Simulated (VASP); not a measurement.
# BeTe (F-43m) in VASP: relaxation of cell and atoms with r2SCAN

Aim: the relaxation of cell and atoms of BeTe with r2SCAN.

Program: VASP 6.6.1. These are calculated values, not measurements. Logs are shortened: lines on timing, memory, paths and dates and some standing lists are left out, and cuts for length are marked.

## (1) The cell of the first run

Symmetry: F-43m, No. 216, cubic system. Conventional cell: a = 5.540 Å, b = 5.540 Å, c = 5.540 Å, α = 90.00°, β = 90.00°, γ = 90.00°. Be (site symmetry -43m) has 4 Te at 2.40 Å within 3.2 Å. Te (site symmetry -43m) has 4 Be at 2.40 Å within 3.2 Å.

## (2) Relaxation of cell and atoms, r2SCAN

The input, POSCAR:

```
BeTe
1.0
    0.0000000000      2.7700000000      2.7700000000
    2.7700000000      0.0000000000      2.7700000000
    2.7700000000      2.7700000000      0.0000000000
Be Te
1 1
Direct
    0.0000000000      0.0000000000      0.0000000000
    0.2500000000      0.2500000000      0.2500000000
```

The input, INCAR.step1:

```
PREC     = Accurate       # precision mode
ENCUT    = 660            # plane-wave cutoff, eV
ISMEAR   = 1              # smearing method
SIGMA    = 0.01           # smearing width, eV
LREAL    = False          # projectors in reciprocal space
LASPH    = True           # aspherical terms in the spheres
NELM     = 120            # most SCF steps
GGA      = PE             # functional
ALGO     = Normal         # electronic algorithm
EDIFF    = 1E-5           # SCF threshold, eV
LWAVE    = True           # write WAVECAR
LCHARG   = False          # write CHGCAR
GGA_COMPAT= False        
IBRION   = 2              # ionic algorithm
ISIF     = 3              # what is computed and relaxed
EDIFFG   = -0.005         # ionic threshold
NELMIN   = 4            
NSW      = 100            # ionic steps
```

The input, INCAR.step2:

```
PREC     = Accurate       # precision mode
ENCUT    = 660            # plane-wave cutoff, eV
EDIFF    = 1E-7           # SCF threshold, eV
ISMEAR   = 1              # smearing method
SIGMA    = 0.01           # smearing width, eV
LREAL    = False          # projectors in reciprocal space
LASPH    = True           # aspherical terms in the spheres
NELM     = 120            # most SCF steps
ALGO     = Normal         # electronic algorithm
ISIF     = 3              # what is computed and relaxed
LWAVE    = False          # write WAVECAR
LCHARG   = False          # write CHGCAR
METAGGA  = R2SCAN         # meta-GGA
LMIXTAU  = True         
IBRION   = 2              # ionic algorithm
NSW      = 60             # ionic steps
EDIFFG   = -0.03          # ionic threshold
ISTART   = 1            
GGA_COMPAT= False        
NELMIN   = 4
```

The input, KPOINTS:

```
regular mesh
0
Gamma
  5 5 5
```

Potentials or basis: VASP PAW PBE potentials, release 64 (Be, Te).

Command:

```
$ cat potpaw_PBE.64/Be/POTCAR potpaw_PBE.64/Te/POTCAR > POTCAR
$ cp INCAR.step1 INCAR
$ mpirun -np 1 vasp_std > vasp.out
$ cp INCAR.step2 INCAR
$ mpirun -np 1 vasp_std > vasp.out
```

OUTCAR:

```text
PREC = Accurate
   ENCUT = 660
   EDIFF = 1E-7
   ISMEAR = 1
   LREAL = False
   LASPH = True
   NELM = 120
   ISIF = 3
   METAGGA = R2SCAN
   IBRION = 2
   NSW = 60
   EDIFFG = -0.03
   ISTART = 1
   NELMIN = 4

 ion  position               nearest neighbor table
   1  0.000  0.000  0.000-   2 2.40   2 2.40   2 2.40   2 2.40
   2  0.250  0.250  0.250-   1 2.40   1 2.40   1 2.40   1 2.40

  LATTYP: Found a face centered cubic cell.
 ALAT       =     5.5400000000

  Lattice vectors:

 A1 = (   0.0000000000,   2.7700000000,   2.7700000000)
 A2 = (   2.7700000000,   0.0000000000,   2.7700000000)
 A3 = (   2.7700000000,   2.7700000000,   0.0000000000)

Analysis of symmetry for initial positions (statically):
=====================================================================
 Subroutine PRICEL returns:
 Original cell was already a primitive cell.

 Routine SETGRP: Setting up the symmetry group for a
 face centered cubic supercell.

 Subroutine GETGRP returns: Found 24 space group operations
 (whereof 24 operations were pure point group operations)
 out of a pool of 48 trial point group operations.

The static configuration has the point symmetry T_d .

Analysis of symmetry for dynamics (positions and initial velocities):
=====================================================================
 Subroutine PRICEL returns:
 Original cell was already a primitive cell.

 Routine SETGRP: Setting up the symmetry group for a
 face centered cubic supercell.

 Subroutine GETGRP returns: Found 24 space group operations
 (whereof 24 operations were pure point group operations)
 out of a pool of 48 trial point group operations.

The dynamic configuration has the point symmetry T_d .

 Subroutine INISYM returns: Found 24 space group operations
 (whereof 24 operations are pure point group operations),
 and found     1 'primitive' translations

----------------------------------------------------------------------------------------

                                     Primitive cell

  volume of cell :      42.5079

  direct lattice vectors                    reciprocal lattice vectors
     0.000000000  2.770000000  2.770000000    -0.180505415  0.180505415  0.180505415
     2.770000000  0.000000000  2.770000000     0.180505415 -0.180505415  0.180505415
     2.770000000  2.770000000  0.000000000     0.180505415  0.180505415 -0.180505415

  length of vectors
     3.917371568  3.917371568  3.917371568     0.312644550  0.312644550  0.312644550

  position of ions in fractional coordinates (direct lattice)
     0.000000000  0.000000000  0.000000000
     0.250000000  0.250000000  0.250000000

  ion indices of the primitive-cell ions
   primitive index   ion index
                 1           1
                 2           2

----------------------------------------------------------------------------------------

 KPOINTS: regular mesh

Automatic generation of k-mesh.
 Grid dimensions read from file:
 generate k-points for:    5    5    5

 Generating k-lattice:

  Cartesian coordinates                     Fractional coordinates (reciprocal lattice)
    -0.036101083  0.036101083  0.036101083     0.200000000  0.000000000  0.000000000
     0.036101083 -0.036101083  0.036101083     0.000000000  0.200000000  0.000000000
     0.036101083  0.036101083 -0.036101083     0.000000000  0.000000000  0.200000000

  Length of vectors
     0.062528910  0.062528910  0.062528910

  Shift w.r.t. Gamma in fractional coordinates (k-lattice)
     0.000000000  0.000000000  0.000000000

 Subroutine IBZKPT returns following result:
 ===========================================

 Found     10 irreducible k-points:

 Following reciprocal coordinates:
            Coordinates               Weight
  0.000000  0.000000  0.000000      1.000000
  0.200000  0.000000  0.000000      8.000000
  0.400000  0.000000  0.000000      8.000000
  0.200000  0.200000  0.000000      6.000000
  0.400000  0.200000  0.000000     24.000000
 -0.400000  0.200000  0.000000     24.000000
 -0.200000  0.200000  0.000000     12.000000
  0.400000  0.400000  0.000000      6.000000
 -0.400000  0.400000  0.000000     12.000000
 -0.400000  0.400000  0.200000     24.000000
   k-points           NKPTS =     10   k-points in BZ     NKDIM =     10   number of bands    NBANDS=      8
   number of dos      NEDOS =    301   number of ions     NIONS =      2
   total plane-waves  NPLWV =  46656
   dimension x,y,z NGX =    36 NGY =   36 NGZ =   36
   dimension x,y,z NGXF=    72 NGYF=   72 NGZF=   72
   ions per type =               1   1
   NGX,Y,Z   is equivalent  to a cutoff of  15.28, 15.28, 15.28 a.u.
   NGXF,Y,Z  is equivalent  to a cutoff of  30.56, 30.56, 30.56 a.u.
 SYSTEM =  unknown system
   PREC   = accura    normal or accurate (medium, high low for compatibility)
   ISTART =      1    job   : 0-new  1-cont  2-samecut
   ICHARG =      0    charge: 1-file 2-atom 10-const
   ISPIN  =      1    spin polarized calculation?
   LNONCOLLINEAR =      F non collinear calculations
   LSORBIT =      F    spin-orbit coupling
   LASPH  =      T    aspherical Exc in radial PAW
   ENCUT  =  660.0 eV  48.51 Ry    6.96 a.u.   8.21  8.21  8.21*2*pi/ulx,y,z
   NELM   =    120;   NELMIN=  4; NELMDL=  0     # of ELM steps
   EDIFF  = 0.1E-06   stopping-criterion for ELM
   LREAL  =      F    real-space projection
   EDIFFG = -.3E-01   stopping-criterion for IOM
   NSW    =     60    number of steps for IOM
   IBRION =      2    ionic relax: 0-MD 1-quasi-New 2-CG
   NFREE  =      1    steps in history (QN), initial steepest desc. (CG)
   ISIF   =      3    stress and relaxation
   ISYM   =      2    0-nonsym 1-usesym 2-fastsym
   POTIM  = 0.5000    time-step for ionic-motion
   TEBEG  =    0.0;   TEEND  =   0.0 temperature during run
   PSTRESS=    0.0 pullay stress
   NELECT =       8.0000    total number of electrons
   NUPDOWN=      -1.0000    fix difference up-down
   EMIN   =  10.00;   EMAX   =-10.00  energy-range for DOS
   EFERMI =   0.00;   METHOD = LEGACY
   ISMEAR =     1;   SIGMA  =   0.01  broadening in eV -4-tet -1-fermi 0-gaus
   EFERMI_NEDOS =   21; number of points for ismear=-14 and -15
   IALGO  =     38    algorithm
   IMIX   =      4    mixing-type and parameters
     AMIX     =   0.40;   BMIX     =  1.00
     AMIX_MAG =   1.60;   BMIX_MAG =  1.00
  volume/ion in A,a.u.               =      21.25       143.43
  Fermi-wavevector in a.u.,A,eV,Ry     =   0.938170  1.772885 11.975354  0.880164
  Thomas-Fermi vector in A             =   2.065355
   LORBIT       =      0    0 simple, 1 ext, 2 COOP (PROOUT), +10 PAW based schemes
   METAGGA = R2SCAN    functional components
   LHFCALC =     F    Hartree Fock is set to
   AEXX    =    0.0000 exact exchange contribution
   IVDW    =     0    specifies the selected vdW correction
   LEPSILON=     F    determine dielectric tensor
   LRPA    =     F    only Hartree local field effects (RPA)
 conjugate gradient relaxation of ions
 non-spin polarized calculation
 Methfessel and Paxton  Order N= 1 SIGMA  =   0.01
  energy-cutoff  :      660.00
  volume of cell :       42.51
 maximum number of plane-waves:      1642
 NGX is ok and might be reduce to    36

--------------------------------------- Ionic step        1  -------------------------------------------

 number of electron       8.0000000 magnetization

 Free energy of the ion-electron system (eV)
  ---------------------------------------------------
  ext. energy  EPLUGINS =         0.00000000
  ---------------------------------------------------
  free energy    TOTEN  =       -30.62632841 eV

  energy without entropy =      -30.62632841  energy(sigma->0) =      -30.62632841

------------------------ aborting loop because EDIFF is reached ----------------------------------------

  FORCE on cell =-STRESS in cart. coord.  units (eV):
  Direction    XX          YY          ZZ          XY          YZ          ZX
  --------------------------------------------------------------------------------------
  -------------------------------------------------------------------------------------
  Total        1.2232407      1.2232407      1.2232407      0.0000000      0.0000000     -0.0000000
  in kB       46.1055511     46.1055511     46.1055511      0.0000000      0.0000000     -0.0000000
  external PRESSURE =      46.1055511 kB  Pullay stress =       0.0000000 kB

 VOLUME and BASIS-vectors are now :
 -----------------------------------------------------------------------------
  energy-cutoff  :      660.00
  volume of cell :       42.51
      direct lattice vectors                 reciprocal lattice vectors
     0.000000000  2.770000000  2.770000000    -0.180505415  0.180505415  0.180505415
     2.770000000  0.000000000  2.770000000     0.180505415 -0.180505415  0.180505415
     2.770000000  2.770000000  0.000000000     0.180505415  0.180505415 -0.180505415
[... 37 lines left out ...]
 POSITION                                       TOTAL-FORCE (eV/Angst)
 -----------------------------------------------------------------------------------
      5.70346      5.70346      5.70346         0.000000      0.000000      0.000000
      1.42587      1.42587      1.42587        -0.000000     -0.000000     -0.000000
 -----------------------------------------------------------------------------------
    total drift:                                0.000000      0.000000      0.000000

  FREE ENERGIE OF THE ION-ELECTRON SYSTEM (eV)
  ---------------------------------------------------
  free  energy   TOTEN  =       -30.6637099396 eV

  energy  without entropy=      -30.6637099396  energy(sigma->0) =      -30.66370994

--------------------------------------- Ionic step        3  -------------------------------------------

 number of electron       8.0000000 magnetization

 Free energy of the ion-electron system (eV)
  ---------------------------------------------------
  ext. energy  EPLUGINS =         0.00000000
  ---------------------------------------------------
  free energy    TOTEN  =       -30.66688701 eV

  energy without entropy =      -30.66688701  energy(sigma->0) =      -30.66688701

 E-fermi :   4.8019     XC(G=0):  -9.3987

 val. band max:        4.7394249309   @ k =   0.0000   0.0000   0.0000
 cond. band min:       7.2120984718   @ k =   0.4000   0.4000   0.0000
 fundamental gap:      2.4726735408
 Fermi energy:         4.8019085901

 k-point     1 :       0.0000    0.0000    0.0000
  band No.  band energies     occupation
      1      -7.9218      2.00000
      2       4.7394      2.00000
      3       4.7394      2.00000
      4       4.7394      2.00000
      5       8.7718      0.00000
      6       8.7718      0.00000
      7       8.7718      0.00000
      8       9.1079      0.00000

 k-point     2 :       0.2000    0.0000    0.0000
  band No.  band energies     occupation
      1      -7.5407      2.00000
      2       2.1906      2.00000
      3       4.2438      2.00000
      4       4.2438      2.00000
      5       8.5977      0.00000
      6       9.4789      0.00000
      7       9.4789      0.00000
      8      11.5910      0.00000
[... 108 lines left out ...]
 POSITION                                       TOTAL-FORCE (eV/Angst)
 -----------------------------------------------------------------------------------
      0.00000      0.00000      0.00000         0.000000      0.000000     -0.000000
      1.41655      1.41655      1.41655        -0.000000     -0.000000      0.000000
 -----------------------------------------------------------------------------------
    total drift:                                0.000000      0.000000      0.000000

  FREE ENERGIE OF THE ION-ELECTRON SYSTEM (eV)
  ---------------------------------------------------
  free  energy   TOTEN  =       -30.6668870125 eV

  energy  without entropy=      -30.6668870125  energy(sigma->0) =      -30.66688701

 reached required accuracy - stopping structural energy minimisation
```

It took 3.6 min on 1 thread of Intel Xeon 8259CL, shared host; peak memory 0.23 GiB.

Results:

| Quantity | Value |
| --- | --- |
| Free energy | -30.6669 eV |
| Relaxed volume | 22.74 Å³/atom |
| Relaxed cell | a = 4.007 Å, b = 4.007 Å, c = 4.007 Å, α = 60.00°, β = 60.00°, γ = 60.00° |
| Space group after relaxing (to 0.1 Å) | F-43m (No. 216) |
| Energy gained by relaxing | 20.3 meV/atom |
| Ionic steps | 3 |
| Pressure after relaxing | 0.0 GPa |
| Band gap on the k mesh | 2.47 eV (least direct gap 4.03 eV) |

Step by step:
```tsv
step	energy change (eV)	largest force (eV/Å)	pressure (GPa)	volume (Å³)
1	0.0000	0.0000	4.61	42.51
2	-0.0374	0.0000	-1.12	46.38
3	-0.0406	0.0000	0.01	45.48
```

Final structure:
```
Be Te
1.0
     0.00000    2.83310    2.83310
     2.83310    0.00000    2.83310
     2.83310    2.83310    0.00000
Be Te
1 1
Cartesian
  0.0000 0.0000 0.0000
  1.4165 1.4165 1.4165
```

Caveat: the PAW data sets were made with another functional, which shifts forces and pressure a little; spin-orbit coupling is left out, which moves the levels of the heavy elements; an odd mesh through Γ misses points on the zone boundary, where band edges can lie.
